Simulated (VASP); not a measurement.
A run of VASP 6.6.1 is set up as follows.

POSCAR

```
NbSi
1.0
    3.1564400000      0.0000000000      0.0000000000
    0.0000000000      3.1564400000      0.0000000000
    0.0000000000      0.0000000000      3.1564400000
Nb Si
1 1
Direct
    0.0000000000      0.0000000000      0.0000000000
    0.5000000000      0.5000000000      0.5000000000
```

INCAR.step1

```
SYSTEM = NbSi
ALGO = Normal
EDIFF = 1E-5
ENCUT = 400
GGA = PE
GGA_COMPAT = .False.
ISIF = 2
ISMEAR = -1
LASPH = .True.
LCHARG = .False.
LREAL = .False.
LWAVE = .True.
NBANDS = 16
NELM = 120
PREC = Accurate
SIGMA = 0.05
```

Contents of INCAR.step2:

```
SYSTEM = NbSi
AEXX = 0.25
ALGO = Normal
EDIFF = 1E-6
ENCUT = 400
GGA = PS
GGA_COMPAT = .False.
HFSCREEN = 0.207
ISIF = 2
ISMEAR = -1
ISTART = 1
LASPH = .True.
LCHARG = .False.
LHFCALC = .True.
LREAL = .False.
LWAVE = .False.
NBANDS = 16
NELM = 120
PREC = Accurate
PRECFOCK = Normal
SIGMA = 0.05
```

KPOINTS

```
k-points
0
Gamma
  4 4 4
  0 0 0
```

Potentials or basis: VASP PAW PBE potentials, release 64 (Nb_sv, Si).

The run is started by

```bash
$ cat potpaw_PBE.64/Nb_sv/POTCAR potpaw_PBE.64/Si/POTCAR > POTCAR
$ cp INCAR.step1 INCAR
$ mpirun -np 1 vasp_std > vasp.out
$ cp INCAR.step2 INCAR
$ mpirun -np 1 vasp_std > vasp.out
```

**Question.** Predict the pressure.

**Answer.** -4.8 GPa.

**Question.** What does it give for the band gap on the k mesh?

**Answer.** Zero (an odd number of electrons rules out a gap without spin polarisation).

Caveat: the k points lie up to 0.50 Å⁻¹ apart, too coarse for converged energies and pressures of a metal; the PAW data sets were made with another functional, which shifts forces and pressure a little; an odd number of electrons without spin polarisation forces a metal; a magnetic or distorted state may lie lower.

Run time: the VASP run behind this (2 atoms in its input) took 4.4 min of wall time on one MPI rank of Intel Xeon 8259CL. The host was shared with other jobs, which can slow a run.
